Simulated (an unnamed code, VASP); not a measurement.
One calculation of Pb, two programs

INCAR

```
SYSTEM = Pb
  PREC = Accurate
  ENCUT = 520
  EDIFF = 1E-6
  ISMEAR = 0
  SIGMA = 0.15
  LREAL = .FALSE.
  LASPH = .TRUE.
  NELM = 60
  ALGO = Fast
  ISIF = 2
  LWAVE = .FALSE.
  LCHARG = .FALSE.
  GGA = CA
  NBANDS = 13
```

KPOINTS

```
Automatic mesh
0
G
  18 18 18
  0 0 0
```

POSCAR

```
Pb
1.0
   -1.8806765884      1.8806765884      2.0291510559
    1.8806765884     -1.8806765884      2.0291510559
    1.8806765884      1.8806765884     -2.0291510559
Pb
1
Direct
    0.0000000000      0.0000000000      0.0000000000
```

Input for the unnamed code:

```yaml
crystal:
  lattice:
    - [-1.8806765884, 1.8806765884, 2.0291510559]
    - [1.8806765884, -1.8806765884, 2.0291510559]
    - [1.8806765884, 1.8806765884, -2.0291510559]
  atoms:
    - { symbol: Pb, position: [0.0, 0.0, 0.0] }
basis:
  ecutwfc: 420
kpoints:
  mp_grid: { grid: [18, 18, 18] }
hamiltonian:
  xc: lda
scf:
  occupations: { method: gaussian, width: 0.15 }
output:
  forces: true
  stress: true
  eigenvalues: true
```

Change from the starting cell: strain -0.050 along x and y, +0.025 along z, atoms carried along.

Alike in both runs: task single point; functional LDA; k mesh 18 × 18 × 18; occupations gaussian, width 0.15 eV; no spin polarisation.

|  | VASP | unnamed code |
| --- | --- | --- |
| version | VASP 6.6.1 | unnamed code |
| potentials or method | VASP PAW LDA potentials, release 64 (Pb_d) | scalar-relativistic, plane waves, PAW |
| plane-wave cutoff (eV) | 520 | 420 |
| valence electrons in the cell | 14 | 14 |

|  | VASP | unnamed code | unnamed code less VASP |
| --- | --- | --- | --- |
| gap on the k mesh at the Fermi level (eV) | none | none | - |
| pressure (GPa) | 0.6 | 0.5 | -0.10 |
| traceless stress, the component that is largest in VASP (GPa) | 0.62 | 0.65 | +0.025 |

LDA's correlation is that of Perdew and Zunger in VASP and of Perdew and Wang (1992) in the unnamed code. A gap of «none» marks a metal or a gap that the smearing closes.

Spin-orbit coupling is off throughout.
